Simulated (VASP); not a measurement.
# CO (Cmcm) in VASP: notebook

CO is run at these levels: PBE; tasks: single point.

All numbers are computed with VASP 6.6.1; they aren't measurements. Logs are shortened: lines on timing, memory, paths and dates and some standing lists are left out, and cuts for length are marked.

## (1) The cell of the first run

Symmetry: Cmcm, No. 63, orthorhombic system. Conventional cell: a = 3.376 Å, b = 8.894 Å, c = 3.361 Å, α = 90.00°, β = 90.00°, γ = 90.00°. C (site symmetry m2m) has 7 O at 2.46 to 2.61 Å and 6 C at 3.02 to 3.09 Å within 3.2 Å. O (site symmetry m2m) has 2 O at 2.17 Å and 7 C at 2.46 to 2.61 Å within 2.9 Å.

## (2) Single point, PBE

The input, INCAR:

```
PREC = Accurate
ENCUT = 600
EDIFF = 1E-6
ISMEAR = 0
SIGMA = 0.1
LREAL = False
LASPH = True
NELM = 120
ALGO = Normal
ISIF = 2
LWAVE = False
LCHARG = True
GGA = PE
LELF = True
LVHAR = True
NBANDS = 18
GGA_COMPAT = False
```

The input, KPOINTS:

```
regular mesh
0
Gamma
  6 6 6
```

The input, POSCAR:

```
CO
1.0
    1.6878013665     -4.4468454174      0.0000000000
    1.6878013665      4.4468454174      0.0000000000
    0.0000000000      0.0000000000      3.3612537309
C O
2 2
Direct
    0.3544000000      0.6456000000      0.7500000000
    0.6456000000      0.3544000000      0.2500000000
    0.0776000000      0.9224000000      0.7500000000
    0.9224000000      0.0776000000      0.2500000000
```

Potentials or basis: VASP PAW PBE potentials, release 64 (C, O).

On the command line:

```console
cat potpaw_PBE.64/C/POTCAR potpaw_PBE.64/O/POTCAR > POTCAR
mpirun -np 1 vasp_std > vasp.out
```

OUTCAR:

```text
PREC = Accurate
   ENCUT = 600
   EDIFF = 1E-6
   ISMEAR = 0
   LREAL = False
   LASPH = True
   NELM = 120
   ISIF = 2
   GGA = PE

 ion  position               nearest neighbor table
   1  0.354  0.646  0.750-
   2  0.646  0.354  0.250-
   3  0.078  0.922  0.750-
   4  0.922  0.078  0.250-

  LATTYP: Found a base centered orthorhombic cell.
 ALAT       =     3.3756027330
 B/A-ratio  =     2.6346971306
 C/A-ratio  =     0.9957492030

  Lattice vectors:

 A1 = (   1.6878013665,  -4.4468454174,   0.0000000000)
 A2 = (   1.6878013665,   4.4468454174,   0.0000000000)
 A3 = (   0.0000000000,   0.0000000000,   3.3612537309)

Analysis of symmetry for initial positions (statically):
=====================================================================
 Subroutine PRICEL returns:
 Original cell was already a primitive cell.

 Routine SETGRP: Setting up the symmetry group for a
 base centered orthorhombic supercell.

 Subroutine GETGRP returns: Found  8 space group operations
 (whereof  4 operations were pure point group operations)
 out of a pool of  8 trial point group operations.

The static configuration has the point symmetry C_2h.
 The point group associated with its full space group is D_2h.

Analysis of symmetry for dynamics (positions and initial velocities):
=====================================================================
 Subroutine PRICEL returns:
 Original cell was already a primitive cell.

 Routine SETGRP: Setting up the symmetry group for a
 base centered orthorhombic supercell.

 Subroutine GETGRP returns: Found  8 space group operations
 (whereof  4 operations were pure point group operations)
 out of a pool of  8 trial point group operations.

The dynamic configuration has the point symmetry C_2h.
 The point group associated with its full space group is D_2h.

 Subroutine INISYM returns: Found  8 space group operations
 (whereof  4 operations are pure point group operations),
 and found     1 'primitive' translations

----------------------------------------------------------------------------------------

                                     Primitive cell

  volume of cell :      50.4551

  direct lattice vectors                    reciprocal lattice vectors
     1.687801367 -4.446845417  0.000000000     0.296243391 -0.112439258  0.000000000
     1.687801367  4.446845417  0.000000000     0.296243391  0.112439258  0.000000000
     0.000000000  0.000000000  3.361253731     0.000000000  0.000000000  0.297508037

  length of vectors
     4.756375471  4.756375471  3.361253731     0.316863904  0.316863904  0.297508037

  position of ions in fractional coordinates (direct lattice)
     0.354400000  0.645600000  0.750000000
     0.645600000  0.354400000  0.250000000
     0.077600000  0.922400000  0.750000000
     0.922400000  0.077600000  0.250000000

  ion indices of the primitive-cell ions
   primitive index   ion index
                 1           1
                 2           2
                 3           3
                 4           4

----------------------------------------------------------------------------------------

 KPOINTS: regular mesh

Automatic generation of k-mesh.
 Grid dimensions read from file:
 generate k-points for:    6    6    6

 Generating k-lattice:

  Cartesian coordinates                     Fractional coordinates (reciprocal lattice)
     0.049373898 -0.018739876  0.000000000     0.166666667  0.000000000  0.000000000
     0.049373898  0.018739876  0.000000000     0.000000000  0.166666667  0.000000000
     0.000000000  0.000000000  0.049584673     0.000000000  0.000000000  0.166666667

  Length of vectors
     0.052810651  0.052810651  0.049584673

  Shift w.r.t. Gamma in fractional coordinates (k-lattice)
     0.000000000  0.000000000  0.000000000

 Subroutine IBZKPT returns following result:
 ===========================================

 Found     52 irreducible k-points:

 Following reciprocal coordinates:
            Coordinates               Weight
  0.000000  0.000000  0.000000      1.000000
  0.166667  0.000000  0.000000      4.000000
  0.333333  0.000000  0.000000      4.000000
  0.500000 -0.000000  0.000000      2.000000
  0.166667  0.166667  0.000000      2.000000
  0.333333  0.166667  0.000000      4.000000
[... 16 lines left out ...]
  0.333333  0.333333  0.166667      4.000000
  0.500000  0.333333  0.166667      8.000000
 [... further k-points ...]
   k-points           NKPTS =     52   k-points in BZ     NKDIM =     52   number of bands    NBANDS=     18
   number of dos      NEDOS =    301   number of ions     NIONS =      4
   total plane-waves  NPLWV =  44800
   dimension x,y,z NGX =    40 NGY =   40 NGZ =   28
   dimension x,y,z NGXF=    80 NGYF=   80 NGZF=   56
   ions per type =               2   2
   NGX,Y,Z   is equivalent  to a cutoff of  13.98, 13.98, 13.85 a.u.
   NGXF,Y,Z  is equivalent  to a cutoff of  27.96, 27.96, 27.70 a.u.
 SYSTEM =  unknown system
   PREC   = accura    normal or accurate (medium, high low for compatibility)
   ISTART =      0    job   : 0-new  1-cont  2-samecut
   ICHARG =      2    charge: 1-file 2-atom 10-const
   ISPIN  =      1    spin polarized calculation?
   LNONCOLLINEAR =      F non collinear calculations
   LSORBIT =      F    spin-orbit coupling
   LASPH  =      T    aspherical Exc in radial PAW
   ENCUT  =  600.0 eV  44.10 Ry    6.64 a.u.   9.50  9.50  6.71*2*pi/ulx,y,z
   NELM   =    120;   NELMIN=  2; NELMDL= -5     # of ELM steps
   EDIFF  = 0.1E-05   stopping-criterion for ELM
   LREAL  =      F    real-space projection
   EDIFFG = 0.1E-04   stopping-criterion for IOM
   NSW    =      0    number of steps for IOM
   IBRION =     -1    ionic relax: 0-MD 1-quasi-New 2-CG
   NFREE  =      0    steps in history (QN), initial steepest desc. (CG)
   ISIF   =      2    stress and relaxation
   ISYM   =      2    0-nonsym 1-usesym 2-fastsym
   POTIM  = 0.5000    time-step for ionic-motion
   TEBEG  =    0.0;   TEEND  =   0.0 temperature during run
   PSTRESS=    0.0 pullay stress
   NELECT =      20.0000    total number of electrons
   NUPDOWN=      -1.0000    fix difference up-down
   EMIN   =  10.00;   EMAX   =-10.00  energy-range for DOS
   EFERMI =   0.00;   METHOD = LEGACY
   ISMEAR =     0;   SIGMA  =   0.10  broadening in eV -4-tet -1-fermi 0-gaus
[... 30 lines left out ...]

  energy without entropy =      -13.73913554  energy(sigma->0) =      -13.74230430

 E-fermi :   0.3363     XC(G=0):  -9.8300

 val. band max:        0.3333719530   @ k =   0.5000   0.5000   0.3333
 cond. band min:       0.3615424457   @ k =  -0.3333   0.3333   0.3333
 fundamental gap:      0.0281704926
 Fermi energy:         0.3362963489

 k-point     1 :       0.0000    0.0000    0.0000
  band No.  band energies     occupation
      1     -17.6377      2.00000
      2     -15.3213      2.00000
      3      -8.7149      2.00000
      4      -7.3017      2.00000
      5      -3.3844      2.00000
      6      -3.2196      2.00000
[... 10 lines left out ...]
     17      12.0428      0.00000
     18      14.0302      0.00000

 k-point     2 :       0.1667    0.0000    0.0000
  band No.  band energies     occupation
      1     -17.5479      2.00000
      2     -15.3111      2.00000
      3      -8.8431      2.00000
      4      -7.4381      2.00000
      5      -3.5362      2.00000
      6      -3.0537      2.00000
[... 10 lines left out ...]
     17      12.7017      0.00000
     18      14.3645      0.00000

 k-point     3 :       0.3333    0.0000    0.0000
  band No.  band energies     occupation
      1     -17.3567      2.00000
      2     -15.2906      2.00000
      3      -9.0679      2.00000
      4      -7.8703      2.00000
      5      -3.1869      2.00000
      6      -2.6681      2.00000
[... 10 lines left out ...]
     17      13.8499      0.00000
     18      14.7395      0.00000

 k-point     4 :       0.5000   -0.0000    0.0000
  band No.  band energies     occupation
      1     -17.2544      2.00000
      2     -15.2806      2.00000
      3      -9.1709      2.00000
      4      -8.1284      2.00000
      5      -2.8319      2.00000
      6      -2.4357      2.00000
[... 10 lines left out ...]
     17      14.3894      0.00000
     18      14.5101      0.00000

 k-point     5 :       0.1667    0.1667    0.0000
  band No.  band energies     occupation
      1     -17.3790      2.00000
      2     -15.2595      2.00000
      3      -9.1293      2.00000
      4      -7.6692      2.00000
      5      -3.5773      2.00000
      6      -2.7098      2.00000
[... 10 lines left out ...]
     17      13.9617      0.00000
     18      14.7642      0.00000

 k-point     6 :       0.3333    0.1667    0.0000
  band No.  band energies     occupation
      1     -17.2545      2.00000
      2     -15.2803      2.00000
      3      -9.1873      2.00000
      4      -8.1029      2.00000
      5      -2.9502      2.00000
      6      -2.4363      2.00000
[... 10 lines left out ...]
     17      14.3710      0.00000
     18      14.5488      0.00000

 k-point     7 :       0.5000    0.1667    0.0000
  band No.  band energies     occupation
      1     -17.3101      2.00000
      2     -15.3545      2.00000
      3      -8.9100      2.00000
      4      -8.2510      2.00000
      5      -2.5779      2.00000
      6      -2.3962      2.00000
[... 10 lines left out ...]
     17      13.6056      0.00000
     18      14.7382      0.00000

 k-point     8 :      -0.3333    0.1667    0.0000
  band No.  band energies     occupation
      1     -17.4836      2.00000
      2     -15.4036      2.00000
      3      -8.8049      2.00000
      4      -7.7333      2.00000
      5      -2.9394      2.00000
      6      -2.8383      2.00000
[... 10 lines left out ...]
     17      12.6571      0.00000
     18      14.5250      0.00000
[... 229 lines left out ...]
     17      14.5796      0.00000
     18      14.6810      0.00000

 k-point    20 :       0.5000    0.1667    0.1667
  band No.  band energies     occupation
      1     -17.1650      2.00000
      2     -15.4500      2.00000
      3      -8.7819      2.00000
      4      -8.2059      2.00000
      5      -3.1778      2.00000
      6      -2.6945      2.00000
[... 10 lines left out ...]
     17      14.0678      0.00000
     18      14.8596      0.00000

 k-point    21 :      -0.3333    0.1667    0.1667
  band No.  band energies     occupation
      1     -17.3279      2.00000
      2     -15.4987      2.00000
      3      -8.7816      2.00000
      4      -7.8438      2.00000
      5      -3.0977      2.00000
      6      -2.6750      2.00000
[... 10 lines left out ...]
     17      13.2544      0.00000
     18      14.8842      0.00000

 k-point    22 :      -0.1667    0.1667    0.1667
  band No.  band energies     occupation
      1     -17.4348      2.00000
      2     -15.4865      2.00000
      3      -8.7261      2.00000
      4      -7.6464      2.00000
      5      -3.3053      2.00000
      6      -2.7284      2.00000
[... 10 lines left out ...]
     17      12.7089      0.00000
     18      14.6222      0.00000

 k-point    23 :       0.3333    0.3333    0.1667
  band No.  band energies     occupation
      1     -17.1424      2.00000
      2     -15.4759      2.00000
      3      -8.6272      2.00000
      4      -8.4645      2.00000
      5      -2.9629      2.00000
      6      -2.8604      2.00000
[... 10 lines left out ...]
     17      13.9912      0.00000
     18      14.7952      0.00000

 k-point    24 :       0.5000    0.3333    0.1667
  band No.  band energies     occupation
      1     -17.2626      2.00000
      2     -15.5764      2.00000
      3      -8.8183      2.00000
      4      -8.0327      2.00000
      5      -2.8637      2.00000
      6      -2.7542      2.00000
[... 10 lines left out ...]
     17      13.1448      0.00000
     18      14.9892      0.00000

 [... further k-points ...]

------------------------ aborting loop because EDIFF is reached ----------------------------------------

  FORCE on cell =-STRESS in cart. coord.  units (eV):
  Direction    XX          YY          ZZ          XY          YZ          ZX
  --------------------------------------------------------------------------------------
  -------------------------------------------------------------------------------------
  Total       -9.3822881     -6.8206122     -6.1180450      0.0000000      0.0000000      0.0000000
  in kB     -297.9303083   -216.5854527   -194.2757473      0.0000000      0.0000000      0.0000000
  external PRESSURE =    -236.2638361 kB  Pullay stress =       0.0000000 kB

 VOLUME and BASIS-vectors are now :
 -----------------------------------------------------------------------------
  energy-cutoff  :      600.00
  volume of cell :       50.46
      direct lattice vectors                 reciprocal lattice vectors
     1.687801367 -4.446845417  0.000000000     0.296243391 -0.112439258  0.000000000
     1.687801367  4.446845417  0.000000000     0.296243391  0.112439258  0.000000000
     0.000000000  0.000000000  3.361253731     0.000000000  0.000000000  0.297508037

 POSITION                                       TOTAL-FORCE (eV/Angst)
 -----------------------------------------------------------------------------------
      1.68780      1.29492      2.52094         0.000000      0.286883     -0.000000
      1.68780     -1.29492      0.84031         0.000000     -0.286883     -0.000000
      1.68780      3.75670      2.52094         0.000000     -2.750628      0.000000
      1.68780     -3.75670      0.84031         0.000000      2.750628      0.000000
 -----------------------------------------------------------------------------------
    total drift:                               -0.000000      0.000000     -0.000000

  FREE ENERGIE OF THE ION-ELECTRON SYSTEM (eV)
  ---------------------------------------------------
  free  energy   TOTEN  =       -13.7454730504 eV

  energy  without entropy=      -13.7391355416  energy(sigma->0) =      -13.74230430
```

It took 81 s on 1 thread of AMD EPYC (Zen 3), shared host; peak memory 0.18 GiB.

What came out:

```
Free energy            : -13.7455 eV
Pressure               : -23.6 GPa
Largest force          : 2.751 eV/Å
Band gap on the k mesh : zero (bands 10 and 11 overlap by 0.45 eV)
```

Forces on the atoms (eV/Å):
```
C    0.000  0.287  0.000
C    0.000 -0.287  0.000
O    0.000 -2.751  0.000
O    0.000  2.751  0.000
```

Caveat: the stress differs along the axes, from -30 to -19 GPa; forces of over 1 eV/Å act on the atoms, so gaps and moduli don't describe the material at rest.

[end of part 1 of 2]

The gap in the log of VASP goes by the Fermi energy; the results here count the filled bands.